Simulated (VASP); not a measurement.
# Bi4Te3 in VASP: notebook

Bi4Te3 is run at these levels: PBE; tasks: single point.

Everything below comes from runs of VASP 6.6.1. Logs are shortened: lines on timing, memory, paths and dates and some standing lists are left out, and cuts for length are marked.

## (1) The cell of the first run

The typed cell holds 7 atoms: a = 4.512 Å, b = 4.514 Å, c = 14.518 Å, α = 81.03°, β = 81.05°, γ = 60.00°.

## (2) Single point, PBE

Contents of INCAR:

```
ALGO = Normal
EDIFF = 1E-6
ENCUT = 520
GGA = PE
ISIF = 2
ISMEAR = 0
KPAR = 4
LASPH = T
LCHARG = F
LREAL = F
LWAVE = F
NBANDS = 48
NELM = 80
PREC = Accurate
SIGMA = 0.2
```

Contents of KPOINTS:

```
k-points
0
Gamma
  6 6 6
```

Contents of POSCAR:

```
Bi4Te3
1.0
   -2.2567156114      3.9076252693      0.0003225753
   -4.5138956355     -0.0002849792      0.0013291549
   -2.2600140485      1.3013379660     14.2813692064
Bi Te
4 3
Direct
    0.2859981210      0.2853541138      0.1408596536
    0.7125703168      0.7129860944      0.8592338863
    0.8537698993      0.8540250803      0.4419799434
    0.1484916281      0.1485537233      0.5578436133
    0.9998078025      0.9997580159      0.0000538989
    0.5796805828      0.5793029082      0.2599207581
    0.4196816496      0.4200200642      0.7401082464
```

Potentials or basis: VASP PAW PBE potentials, release 64 (Bi_d, Te).

On the command line:

```sh
> cat potpaw_PBE.64/Bi_d/POTCAR potpaw_PBE.64/Te/POTCAR > POTCAR
> mpirun -np 4 vasp_std > vasp.out
```

OUTCAR:

```text
EDIFF = 1E-6
   ENCUT = 520
   GGA = PE
   ISIF = 2
   ISMEAR = 0
   LASPH = T
   LREAL = F
   NELM = 80
   PREC = Accurate

 ion  position               nearest neighbor table
   1  0.286  0.285  0.141-   6 3.11   6 3.11   6 3.11   5 3.29   5 3.29   5 3.29
   2  0.713  0.713  0.859-   7 3.11   7 3.11   7 3.11   5 3.29   5 3.29   5 3.30
   3  0.854  0.854  0.442-   4 3.09   4 3.09   4 3.09   6 3.67   6 3.68   6 3.69
   4  0.148  0.149  0.558-   3 3.09   3 3.09   3 3.09   7 3.68   7 3.69   7 3.69
   5  1.000  1.000  0.000-   2 3.29   1 3.29   2 3.29   1 3.29   1 3.29   2 3.30
   6  0.580  0.579  0.260-   1 3.11   1 3.11   1 3.11   3 3.67   3 3.68   3 3.69
   7  0.420  0.420  0.740-   2 3.11   2 3.11   2 3.11   4 3.68   4 3.69   4 3.69

  LATTYP: Found a triclinic cell.
 ALAT       =     4.5129397497
 B/A-ratio  =     0.9998938284
 C/A-ratio  =     3.2163721227
 COS(alpha) =     0.0000685703
 COS(beta)  =     0.1550937019
 COS(gamma) =     0.4997350139

  Lattice vectors:

 A1 = (   2.2571800241,   3.9079102485,  -0.0010065796)
 A2 = (  -2.2567156114,   3.9076252693,   0.0003225753)
 A3 = (   2.2538815870,   1.3016229452,  14.2800400515)

Analysis of symmetry for initial positions (statically):
=====================================================================
 Subroutine PRICEL returns:
 Original cell was already a primitive cell.

 Routine SETGRP: Setting up the symmetry group for a
 triclinic supercell.

 Subroutine GETGRP returns: Found  1 space group operations
 (whereof  1 operations were pure point group operations)
 out of a pool of  2 trial point group operations.

The static configuration has the point symmetry C_1 .

Analysis of symmetry for dynamics (positions and initial velocities):
=====================================================================
 Subroutine PRICEL returns:
 Original cell was already a primitive cell.

 Routine SETGRP: Setting up the symmetry group for a
 triclinic supercell.

 Subroutine GETGRP returns: Found  1 space group operations
 (whereof  1 operations were pure point group operations)
 out of a pool of  2 trial point group operations.

The dynamic configuration has the point symmetry C_1 .

 Subroutine INISYM returns: Found  1 space group operations
 (whereof  1 operations are pure point group operations),
 and found     1 'primitive' translations

----------------------------------------------------------------------------------------

                                     Primitive cell

  volume of cell :     251.9030

  direct lattice vectors                    reciprocal lattice vectors
    -2.256715611  3.907625269  0.000322575    -0.000023023  0.255898531 -0.023321469
    -4.513895635 -0.000284979  0.001329155    -0.221536943 -0.127939169 -0.023400033
    -2.260014048  1.301337966 14.281369206     0.000020619  0.000006127  0.070024002

  length of vectors
     4.512460604  4.513895840 14.517529074     0.256959043  0.256894161  0.070024005

  position of ions in fractional coordinates (direct lattice)
     0.285998121  0.285354114  0.140859654
     0.712570317  0.712986094  0.859233886
     0.853769899  0.854025080  0.441979943
     0.148491628  0.148553723  0.557843613
     0.999807803  0.999758016  0.000053899
     0.579680583  0.579302908  0.259920758
     0.419681650  0.420020064  0.740108246

  ion indices of the primitive-cell ions
   primitive index   ion index
                 1           1
                 2           2
                 3           3
                 4           4
                 5           5
                 6           6
                 7           7

----------------------------------------------------------------------------------------

 KPOINTS: k-points

Automatic generation of k-mesh.
 Grid dimensions read from file:
 generate k-points for:    6    6    6

 Generating k-lattice:

  Cartesian coordinates                     Fractional coordinates (reciprocal lattice)
    -0.000003837  0.042649755 -0.003886911     0.166666667  0.000000000 -0.000000000
    -0.036922824 -0.021323195 -0.003900005     0.000000000  0.166666667  0.000000000
     0.000003436  0.000001021  0.011670667    -0.000000000  0.000000000  0.166666667

  Length of vectors
     0.042826507  0.042815693  0.011670668

  Shift w.r.t. Gamma in fractional coordinates (k-lattice)
     0.000000000  0.000000000  0.000000000

 Subroutine IBZKPT returns following result:
 ===========================================

 Found    112 irreducible k-points:

 Following reciprocal coordinates:
            Coordinates               Weight
  0.000000  0.000000  0.000000      1.000000
  0.166667 -0.000000  0.000000      2.000000
  0.333333  0.000000  0.000000      2.000000
  0.500000 -0.000000  0.000000      1.000000
  0.000000  0.166667 -0.000000      2.000000
  0.166667  0.166667 -0.000000      2.000000
[... 16 lines left out ...]
  0.333333  0.000000  0.166667      2.000000
  0.500000 -0.000000  0.166667      2.000000
 [... further k-points ...]
   k-points           NKPTS =    112   k-points in BZ     NKDIM =    112   number of bands    NBANDS=     48
   number of dos      NEDOS =    301   number of ions     NIONS =      7
   total plane-waves  NPLWV = 139968
   dimension x,y,z NGX =    36 NGY =   36 NGZ =  108
   dimension x,y,z NGXF=    72 NGYF=   72 NGZF=  216
   ions per type =               4   3
   NGX,Y,Z   is equivalent  to a cutoff of  13.26, 13.26, 12.37 a.u.
   NGXF,Y,Z  is equivalent  to a cutoff of  26.53, 26.52, 24.74 a.u.
 SYSTEM =  unknown system
   PREC   = accura    normal or accurate (medium, high low for compatibility)
   ISTART =      0    job   : 0-new  1-cont  2-samecut
   ICHARG =      2    charge: 1-file 2-atom 10-const
   ISPIN  =      1    spin polarized calculation?
   LNONCOLLINEAR =      F non collinear calculations
   LSORBIT =      F    spin-orbit coupling
   LASPH  =      T    aspherical Exc in radial PAW
   ENCUT  =  520.0 eV  38.22 Ry    6.18 a.u.   8.39  8.39 26.99*2*pi/ulx,y,z
   NELM   =     80;   NELMIN=  2; NELMDL= -5     # of ELM steps
   EDIFF  = 0.1E-05   stopping-criterion for ELM
   LREAL  =      F    real-space projection
[... 7 lines left out ...]
   TEBEG  =    0.0;   TEEND  =   0.0 temperature during run
   PSTRESS=    0.0 pullay stress
   NELECT =      78.0000    total number of electrons
   NUPDOWN=      -1.0000    fix difference up-down
   EMIN   =  10.00;   EMAX   =-10.00  energy-range for DOS
   EFERMI =   0.00;   METHOD = LEGACY
   ISMEAR =     0;   SIGMA  =   0.20  broadening in eV -4-tet -1-fermi 0-gaus
   EFERMI_NEDOS =   21; number of points for ismear=-14 and -15
   IALGO  =     38    algorithm
   IMIX   =      4    mixing-type and parameters
     AMIX     =   0.40;   BMIX     =  1.00
     AMIX_MAG =   1.60;   BMIX_MAG =  1.00
  volume/ion in A,a.u.               =      35.99       242.85
  Fermi-wavevector in a.u.,A,eV,Ry     =   1.107546  2.092959 16.689709  1.226659
  Thomas-Fermi vector in A             =   2.244062
   LORBIT       =      0    0 simple, 1 ext, 2 COOP (PROOUT), +10 PAW based schemes
   GGA     = PE    functional components
   LHFCALC =     F    Hartree Fock is set to
   AEXX    =    0.0000 exact exchange contribution
   IVDW    =     0    specifies the selected vdW correction
   LEPSILON=     F    determine dielectric tensor
   LRPA    =     F    only Hartree local field effects (RPA)
 non-spin polarized calculation
 Gauss-broadening in eV      SIGMA  =   0.20
  energy-cutoff  :      520.00
  volume of cell :      251.90
 maximum number of plane-waves:      6866
 NGX is ok and might be reduce to    36

 number of electron      77.9999988 magnetization

 Free energy of the ion-electron system (eV)
  ---------------------------------------------------
  ext. energy  EPLUGINS =         0.00000000
  ---------------------------------------------------
  free energy    TOTEN  =       -26.20292968 eV

  energy without entropy =      -26.19280934  energy(sigma->0) =      -26.19786951

 E-fermi :   5.9050     XC(G=0):  -9.1579

 val. band max:        5.8243898348   @ k =   0.1667   0.1667   0.3333
 cond. band min:       6.0388013232   @ k =   0.5000  -0.0000   0.5000
 fundamental gap:      0.2144114883
 Fermi energy:         5.9050133163

 k-point     1 :       0.0000    0.0000    0.0000
  band No.  band energies     occupation
      1     -17.6031      2.00000
      2     -17.6030      2.00000
      3     -17.6020      2.00000
      4     -17.6020      2.00000
      5     -17.5892      2.00000
      6     -17.5890      2.00000
[... 40 lines left out ...]
     47       8.1993      0.00000
     48       8.2004      0.00000

 k-point     2 :       0.1667   -0.0000    0.0000
  band No.  band energies     occupation
      1     -17.6042      2.00000
      2     -17.6029      2.00000
      3     -17.6007      2.00000
      4     -17.5997      2.00000
      5     -17.5905      2.00000
      6     -17.5894      2.00000
[... 40 lines left out ...]
     47       8.4448      0.00000
     48       8.8288      0.00000

 k-point     3 :       0.3333    0.0000    0.0000
  band No.  band energies     occupation
      1     -17.6071      2.00000
      2     -17.6053      2.00000
      3     -17.5964      2.00000
      4     -17.5954      2.00000
      5     -17.5931      2.00000
      6     -17.5913      2.00000
[... 40 lines left out ...]
     47       9.1509      0.00000
     48       9.2158      0.00000

 k-point     4 :       0.5000   -0.0000    0.0000
  band No.  band energies     occupation
      1     -17.6088      2.00000
      2     -17.6067      2.00000
      3     -17.5950      2.00000
      4     -17.5943      2.00000
      5     -17.5935      2.00000
      6     -17.5923      2.00000
[... 958 lines left out ...]
     47       8.4793      0.00000
     48       8.8620      0.00000

 k-point    23 :       0.3333    0.0000    0.1667
  band No.  band energies     occupation
      1     -17.6071      2.00000
      2     -17.6053      2.00000
      3     -17.5964      2.00000
      4     -17.5954      2.00000
      5     -17.5931      2.00000
      6     -17.5913      2.00000
[... 40 lines left out ...]
     47       9.1219      0.00000
     48       9.2719      0.00000

 k-point    24 :       0.5000   -0.0000    0.1667
  band No.  band energies     occupation
      1     -17.6087      2.00000
      2     -17.6067      2.00000
      3     -17.5950      2.00000
      4     -17.5943      2.00000
      5     -17.5935      2.00000
      6     -17.5923      2.00000
[... 40 lines left out ...]
     47       9.2983      0.00000
     48       9.5148      0.00000

 [... further k-points ...]
[... 5 lines left out ...]
  --------------------------------------------------------------------------------------
  -------------------------------------------------------------------------------------
  Total       -0.1089124     -0.0973314     -0.0382653      0.0004933      0.0064569      0.0059830
  in kB       -0.6927151     -0.6190567     -0.2433787      0.0031375      0.0410677      0.0380536
  external PRESSURE =      -0.5183835 kB  Pullay stress =       0.0000000 kB

 VOLUME and BASIS-vectors are now :
 -----------------------------------------------------------------------------
  energy-cutoff  :      520.00
  volume of cell :      251.90
      direct lattice vectors                 reciprocal lattice vectors
    -2.256715611  3.907625269  0.000322575    -0.000023023  0.255898531 -0.023321469
    -4.513895635 -0.000284979  0.001329155    -0.221536943 -0.127939169 -0.023400033
    -2.260014048  1.301337966 14.281369206     0.000020619  0.000006127  0.070024002

 POSITION                                       TOTAL-FORCE (eV/Angst)
 -----------------------------------------------------------------------------------
     -2.25182      1.30080      2.01214        -0.002051     -0.001825      0.005767
     -6.76829      3.90241     12.27221        -0.006979      0.006282     -0.009591
     -6.78058      3.91113      6.31349         0.002504     -0.000697     -0.011784
     -2.26639      1.30615      7.96702         0.002879     -0.002162      0.013629
     -6.76921      3.90666      0.00242         0.001113     -0.000841     -0.000884
     -4.51051      2.60325      3.71298        -0.001180      0.002737      0.004446
     -4.51568      2.60297     10.57045         0.003715     -0.003493     -0.001582
 -----------------------------------------------------------------------------------
    total drift:                                0.000020     -0.000014      0.000047

  FREE ENERGIE OF THE ION-ELECTRON SYSTEM (eV)
  ---------------------------------------------------
  free  energy   TOTEN  =       -26.2029296760 eV

  energy  without entropy=      -26.1928093432  energy(sigma->0) =      -26.19786951
```

Wall time 3 min (4 MPI ranks of Intel Xeon 6975P-C (Granite Rapids), shared host); peak memory 1.1 GiB.

Results:

```yaml
Free_energy: -26.2029 eV
Pressure: -0.1 GPa
Largest_force: 0.014 eV/Å
Band_gap_on_the_k_mesh: 0.21 eV (least direct gap 0.23 eV)
```

Forces in eV/Å, atoms in the order of the input:
```
Bi  -0.002 -0.002  0.006
Bi  -0.007  0.006 -0.010
Bi   0.003 -0.001 -0.012
Bi   0.003 -0.002  0.014
Te   0.001 -0.001 -0.001
Te  -0.001  0.003  0.004
Te   0.004 -0.003 -0.002
```

Caveat: spin-orbit coupling is left out, which moves the levels of the heavy elements.

## (3) Single point, PBE

Contents of INCAR:

```
SYSTEM = Bi4Te3
PREC = Accurate
ENCUT = 520
EDIFF = 1E-6
ISMEAR = 0
SIGMA = 0.01
LREAL = .False.
LASPH = .True.
NELM = 100
ALGO = Normal
ISIF = 2
LWAVE = .False.
LCHARG = .True.
GGA = PE
LVHAR = .True.
NBANDS = 48
KPAR = 4
```

Contents of KPOINTS:

```
Automatic mesh
0
Gamma
  12 12 12
  0 0 0
```

Contents of POSCAR:

```
Bi4Te3
1.0
    2.2535919224      1.3011119030     14.3367928325
   -2.2535919224      1.3011119030     14.3367928325
    0.0000000000     -2.6022238061     14.3367928325
Bi Te
4 3
Direct
    0.7134743211      0.7134743211      0.7134743211
    0.2865256789      0.2865256789      0.2865256789
    0.1473652495      0.1473652495      0.1473652495
    0.8526347505      0.8526347505      0.8526347505
    0.0000000000      0.0000000000      0.0000000000
    0.4197801033      0.4197801033      0.4197801033
    0.5802198967      0.5802198967      0.5802198967
```

Potentials or basis: VASP PAW PBE potentials, release 64 (Bi_d, Te).

On the command line:

```sh
> cat potpaw_PBE.64/Bi_d/POTCAR potpaw_PBE.64/Te/POTCAR > POTCAR
> mpirun -np 4 vasp_std > vasp.out
```

It took 55 min on 4 MPI ranks of Intel Xeon 6975P-C (Granite Rapids), shared host; peak memory 3.1 GiB.

Results (log left out):

```
Free energy            : -26.1841 eV
Pressure               : 0.0 GPa
Largest force          : 0.010 eV/Å
Band gap on the k mesh : 0.19 eV (least direct gap 0.23 eV)
```

Forces on the atoms (eV/Å):
```
Bi   0.000  0.000 -0.010
Bi   0.000  0.000  0.010
Bi   0.000  0.000 -0.005
Bi   0.000  0.000  0.005
Te   0.000  0.000  0.000
Te   0.000  0.000  0.006
Te   0.000  0.000 -0.006
```

Levels at points of the mesh, in eV from the valence-band top:
```
           k point  band 37  band 38  band 39  band 40  band 41  band 42
(0.00, 0.00, 0.00)    -0.50    -0.50    -0.34     0.54     0.54     0.82
(0.50, 0.00, 0.00)    -1.59    -1.23    -1.19     0.75     1.00     1.31
(0.50, 0.50, 0.00)    -2.02    -1.15    -0.52     0.19     0.92     1.79
(0.50, 0.50, 0.50)    -0.44    -0.44    -0.27     0.38     0.38     0.45
```

Caveat: spin-orbit coupling is left out, which moves the levels of the heavy elements.
